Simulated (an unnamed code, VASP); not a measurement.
# HfCS2O: VASP beside the unnamed code

```
CELL_PARAMETERS angstrom
3.51289 0.00000 0.00000
-1.75645 3.04225 0.00000
0.00000 0.00000 22.09000
ATOMIC_POSITIONS crystal
Hf 0.00000 0.00000 0.25215
S 0.33333 0.66667 0.32322
S 0.33333 0.66667 0.18108
O 0.83333 0.00000 0.46809
C 0.83333 0.00000 0.52014
```

Alike in both runs: task single point; functional PBE; dispersion D3(BJ); k mesh 9 × 9 × 1; occupations gaussian, width 0.05 eV; no spin polarisation.

|  | VASP | unnamed code |
| --- | --- | --- |
| version | VASP 6.6.1 | unnamed code |
| potentials or method | VASP PAW PBE potentials, release 64 (Hf_pv, S, O, C), cutoff 520 eV | scalar-relativistic, plane waves, PAW |
| valence electrons in the cell | 32 | 48 |

VASP gave:

| Quantity | Value |
| --- | --- |
| gap on the k mesh at the Fermi level (eV) | 1.09 |
| least direct gap on the mesh (eV) | 1.42 |
| rms of the force components (eV/Å) | 0.265 |

Q: What did the unnamed code give for the same quantities?

A: gap on the k mesh at the Fermi level (eV): 1.08; least direct gap on the mesh (eV): 1.41; rms of the force components (eV/Å): 0.560.

Atom by atom the forces differ by 0.297 eV/Å (rms over components). One of these differences is far larger than is usual between the two programs; its cause wasn't traced. VASP's potentials hold 32 valence electrons a cell and the unnamed code's 48, so a difference there can come from the potentials and not from the codes.

Neither program's run includes spin-orbit coupling. Noted on VASP's run: the standard files for N, O and F lose accuracy on very short bonds.

How long it took:

|  | VASP | unnamed code |
| --- | --- | --- |
| wall time | not given | 25 s |
| run on | 1 core | 1 thread |
| processor | Intel Xeon Platinum 8488C (Sapphire Rapids) | Intel Xeon Platinum 8488C (Sapphire Rapids) |
| launch command | `mpirun -np 1 vasp_std > vasp.out` | `dft run input.yaml --threads 1 --pin off --max-ram 3072MiB --backend cpu --events-out ev --progress --plain --runs-dir out` |

Each time is that of a single run on a shared host, so it is rough. A time includes anything else that the run computed. The unnamed code was a development build. These times show the scale of the cost.
